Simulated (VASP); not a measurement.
Ti4Ge3, 7 atoms in the cell. The structure is cubic, space group P-43m (No. 215). The conventional cell has a = 5.306 Å, b = 5.306 Å, c = 5.306 Å, α = 90.00°, β = 90.00°, γ = 90.00°. Within 3.4 Å of Ti (site symmetry 3m) lie 3 Ge at 2.55 Å and 3 Ti at 2.80 Å. Ge (site symmetry -42m) has 4 Ti at 2.55 Å within 3.4 Å. The cell was generated, and may not be a known phase.

```yaml
Program: VASP 6.6.1
Task: single point
Functional: PBE
Potentials_or_basis: VASP PAW PBE potentials, release 64 (Ti_sv, Ge_d)
Cutoff: 500 eV
k_mesh: 3 × 3 × 3
Occupations: gaussian, width 0.2 eV
Spin: no spin polarisation
Dipole_correction: no
Further_INCAR_settings: ALGO = Normal; EDIFF = 1e-06; NBANDS = 54
```

Potentials or basis: VASP PAW PBE potentials, release 64 (Ti_sv, Ge_d).

Run with:

```sh
$ cat potpaw_PBE.64/Ti_sv/POTCAR potpaw_PBE.64/Ge_d/POTCAR > POTCAR
$ mpirun -np 1 vasp_std > vasp.out
```

Hardware: 1 thread of AMD EPYC (Zen 3), with other jobs on the host.

Question: How long does it take, and how much memory?

Answer: It took 48 s on 1 thread of AMD EPYC (Zen 3), on a shared host, peak memory 0.21 GiB. Counts: scf iterations 15, k points 4.
